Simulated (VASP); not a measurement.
# Cd3SeS2 in VASP: a series of runs, part 3 of 3

VASP 6.6.1.

## (5) Single point, PBE

File INCAR:

```
ALGO = Normal
EDIFF = 1E-7
ENCUT = 520
GGA = PE
ISIF = 2
ISMEAR = 0
LASPH = True
LCHARG = True
LELF = True
LREAL = False
LVHAR = True
LWAVE = False
NBANDS = 66
NELM = 60
PREC = Accurate
SIGMA = 0.1
```

File KPOINTS:

```
k-points
0
Gamma
  6 6 1
```

File POSCAR:

```
Cd3SeS2
1.0
    4.2576381865      0.0006246461     -0.0009741665
   -2.1282868855      3.6865691306      0.0003401124
   -0.0046242914     -0.0007715588     20.8171720524
Cd Se S
6 2 4
Direct
    0.3336489852      0.6670534606      0.0016746534
    0.3344969594      0.6680299943      0.3394051769
    0.3325093332      0.6649448436      0.6634344951
    0.6666777684      0.3346694752      0.1776141759
    0.6669294167      0.3332985150      0.5014067630
    0.6660416210      0.3320724452      0.8254545883
    0.3331869596      0.6679242855      0.1303096140
    0.6669307978      0.3336665499      0.9544848219
    0.3334213786      0.6666181109      0.4630591802
    0.3325175331      0.6653528487      0.7870945918
    0.6677406339      0.3346702703      0.3009772627
    0.6658986130      0.3316992008      0.6250856767
```

Potentials or basis: VASP PAW PBE potentials, release 64 (Cd, Se, S).

On the command line:

```console
> cat potpaw_PBE.64/Cd/POTCAR potpaw_PBE.64/Se/POTCAR potpaw_PBE.64/S/POTCAR > POTCAR
> mpirun -np 1 vasp_std > vasp.out
```

OUTCAR:

```text
EDIFF = 1E-7
   ENCUT = 520
   GGA = PE
   ISIF = 2
   ISMEAR = 0
   LASPH = True
   LREAL = False
   NELM = 60
   PREC = Accurate

 ion  position               nearest neighbor table
   1  0.334  0.667  0.002-   8 2.65   8 2.65   8 2.65   7 2.68
   2  0.334  0.668  0.339-   9 2.57  11 2.58  11 2.58  11 2.59
   3  0.333  0.665  0.663-  10 2.57  12 2.58  12 2.58  12 2.58
   4  0.667  0.335  0.178-  11 2.57   7 2.65   7 2.65   7 2.65
   5  0.667  0.333  0.501-  12 2.57   9 2.58   9 2.58   9 2.58
[... 1607 lines left out ...]

 VOLUME and BASIS-vectors are now :
 -----------------------------------------------------------------------------
  energy-cutoff  :      520.00
  volume of cell :      326.78
      direct lattice vectors                 reciprocal lattice vectors
     4.257638187  0.000624646 -0.000974167     0.234852122  0.135582070  0.000057195
    -2.128286886  3.686569131  0.000340112    -0.000039791  0.271231944  0.000010044
    -0.004624291 -0.000771559 20.817172052     0.000010991  0.000001913  0.048037267

 POSITION                                       TOTAL-FORCE (eV/Angst)
 -----------------------------------------------------------------------------------
      0.00087      2.45935      0.03476        -0.000181     -0.000372     -0.003091
      0.00084      2.46269      7.06536        -0.001136     -0.001114      0.001248
     -0.00256      2.45106     13.81073         0.000197      0.001223      0.000710
      2.12538      1.23406      3.69689         0.001094     -0.000523     -0.001045
      2.12787      1.22876     10.43733        -0.000572     -0.000280      0.003599
      2.12520      1.22399     17.18309        -0.000414      0.000231      0.000032
     -0.00355      2.46246      2.71258         0.000731     -0.000826      0.003204
      2.12500      1.22976     19.86914        -0.000442     -0.000229      0.000243
     -0.00131      2.45738      9.63948         0.000368     -0.000051     -0.001831
     -0.00396      2.45247     16.38499         0.000642      0.001122      0.000083
      2.12933      1.23397      6.26496        -0.000350     -0.000799      0.001715
      2.12631      1.22277     13.01198         0.000064      0.001618     -0.004867
 -----------------------------------------------------------------------------------
    total drift:                               -0.000005      0.000075      0.001218

  FREE ENERGIE OF THE ION-ELECTRON SYSTEM (eV)
  ---------------------------------------------------
  free  energy   TOTEN  =       -35.5024938901 eV

  energy  without entropy=      -35.5024937464  energy(sigma->0) =      -35.50249382
```

OSZICAR:

```text
N       E                     dE             d eps       ncg     rms          rms(c)
DAV:   1     0.783203190667E+03    0.78320E+03   -0.51557E+04  2640   0.149E+03
DAV:   2     0.173991575627E+02   -0.76580E+03   -0.74289E+03  2936   0.366E+02
DAV:   3    -0.374698791924E+02   -0.54869E+02   -0.54397E+02  3026   0.937E+01
DAV:   4    -0.384839278999E+02   -0.10140E+01   -0.10112E+01  2992   0.118E+01
DAV:   5    -0.385016153698E+02   -0.17687E-01   -0.17680E-01  3048   0.152E+00    0.165E+01
DAV:   6    -0.355632274160E+02    0.29384E+01   -0.66858E+00  3178   0.151E+01    0.131E+01
DAV:   7    -0.355442394571E+02    0.18988E-01   -0.28119E+00  2882   0.554E+00    0.472E+00
DAV:   8    -0.355008740384E+02    0.43365E-01   -0.43431E-01  2952   0.381E+00    0.108E+00
DAV:   9    -0.355018006419E+02   -0.92660E-03   -0.60963E-02  2850   0.174E+00    0.334E-01
DAV:  10    -0.355017638502E+02    0.36792E-04   -0.39125E-03  2884   0.467E-01    0.161E-01
DAV:  11    -0.355023604968E+02   -0.59665E-03   -0.11835E-03  2776   0.138E-01    0.680E-02
DAV:  12    -0.355024717888E+02   -0.11129E-03   -0.42878E-04  2996   0.111E-01    0.275E-02
DAV:  13    -0.355024809649E+02   -0.91761E-05   -0.44197E-05  2892   0.414E-02    0.124E-02
DAV:  14    -0.355024930248E+02   -0.12060E-04   -0.21671E-05  2710   0.179E-02    0.582E-03
DAV:  15    -0.355024933911E+02   -0.36630E-06   -0.11604E-06  3168   0.627E-03    0.459E-03
DAV:  16    -0.355024939133E+02   -0.52217E-06   -0.71520E-07  2228   0.327E-03    0.103E-03
DAV:  17    -0.355024938901E+02    0.23183E-07   -0.10696E-07  2240   0.131E-03
   1 F= -.35502494E+02 E0= -.35502494E+02  d E =-.143745E-06
```

stdout:

```text
POSCAR found type information on POSCAR CdSeS
 POSCAR found :  3 types and      12 ions
 scaLAPACK will be used
 LDA part: xc-table for (Slater+PW92), standard interpolation
 POSCAR, INCAR and KPOINTS ok, starting setup
 FFT: planning ... GRIDC
 FFT: planning ... GRID_SOFT
 FFT: planning ... GRID
 WAVECAR not read
 entering main loop
```

Run time: 10 min. Hardware: 1 thread of Intel Xeon 8481C, shared host; peak memory 0.63 GiB.

What came out:

```yaml
Free_energy: -35.5025 eV
Pressure: 0.3 GPa
Largest_force: 0.005 eV/Å
Band_gap_on_the_k_mesh: 0.64 eV
```

Forces on the atoms (eV/Å):
```
Cd   0.000  0.000 -0.003
Cd  -0.001 -0.001  0.001
Cd   0.000  0.001  0.001
Cd   0.001 -0.001 -0.001
Cd  -0.001  0.000  0.004
Cd   0.000  0.000  0.000
Se   0.001 -0.001  0.003
Se   0.000  0.000  0.000
S    0.000  0.000 -0.002
S    0.001  0.001  0.000
S    0.000 -0.001  0.002
S    0.000  0.002 -0.005
```

Levels at points of the mesh, in eV from the valence-band top:
```csv
k point,band 51,band 52,band 53,band 54,band 55,band 56,band 57,band 58
"(0.00, 0.00, 0.00)",-0.32,-0.31,0.00,0.00,0.64,1.87,1.94,2.17
"(0.50, 0.00, 0.00)",-1.26,-1.19,-1.19,-0.77,2.75,2.78,3.17,3.32
"(0.00, 0.50, 0.00)",-1.26,-1.19,-1.19,-0.78,2.75,2.78,3.16,3.32
"(0.50, 0.50, 0.00)",-1.26,-1.20,-1.18,-0.78,2.75,2.78,3.16,3.32
```

Caveat: semilocal functionals underestimate gaps, and a narrow one can read as zero.

## (6) The runs side by side

```csv
cell,k mesh,smearing,gap on the mesh (eV),pressure (GPa)
"a = 4.258, b = 4.258, c = 20.819 Å, angles 90.0, 90.0, 120.0°, 12 atoms, atomic positions A",6 × 6 × 1,gaussian 0.1 eV,0.64,0.3
"a = 4.258, b = 4.258, c = 20.819 Å, angles 90.0, 90.0, 120.0°, 12 atoms, atomic positions A",6 × 6 × 2,gaussian 0.02 eV,0.64,0.3
"a = 4.258, b = 4.257, c = 20.817 Å, angles 90.0, 90.0, 120.0°, 12 atoms, atomic positions B",6 × 6 × 1,gaussian 0.1 eV,0.64,0.3
```

Alike in all rows: task single point; level PBE; potentials or basis VASP PAW PBE potentials, release 64 (Cd, Se, S); no spin polarisation; cutoff (eV) 520.

Caveats: semilocal functionals underestimate gaps, and a narrow one can read as zero.

Total energies depend on the potentials used, so only differences within one code and one set of settings carry meaning.
